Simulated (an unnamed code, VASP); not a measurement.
One calculation of C, two programs

```
CELL_PARAMETERS angstrom
0.00000 1.78340 1.78340
1.78340 0.00000 1.78340
1.78340 1.78340 0.00000
ATOMIC_POSITIONS crystal
C 0.50000 0.50000 0.50000
C 0.75000 0.75000 0.75000
```

Alike in both runs: task single point; functional LDA; k mesh 12 × 12 × 12; occupations gaussian, width 0.02 eV; no spin polarisation.

|  | VASP | unnamed code |
| --- | --- | --- |
| version | VASP 6.6.1 | unnamed code |
| potentials or method | VASP PAW LDA potentials, release 64 (C), cutoff 520 eV | scalar-relativistic, plane waves, PAW |
| valence electrons in the cell | 8 | 8 |

The unnamed code gave:

| Item | Value |
| --- | --- |
| gap on the k mesh at the Fermi level (eV) | 4.13 |
| least direct gap on the mesh (eV) | 5.54 |
| pressure (GPa) | -13.2 |

**Question.** What did VASP give for the same quantities?

**Answer.** gap on the k mesh at the Fermi level (eV): 4.12; least direct gap on the mesh (eV): 5.54; pressure (GPa): -11.7.

LDA's correlation is that of Perdew and Zunger in VASP and of Perdew and Wang (1992) in the unnamed code.

Time and hardware:

|  | VASP | unnamed code |
| --- | --- | --- |
| wall time | not given | 0.39 s |
| run on | 1 core | 2 threads |
| processor | Intel Xeon 8259CL | AMD EPYC 7R43 (Zen 3) |
| launch command | `mpirun -np 1 vasp_std > vasp.out` | `dft run input.yaml --threads 2 --pin off --max-ram 6144MiB --backend cpu --events-out ev --progress --plain --runs-dir out` |

Each run was timed once on a host shared with other jobs, which can slow it. A run may also have computed things that aren't shown. The unnamed code was a development build. These times show the scale of the cost.
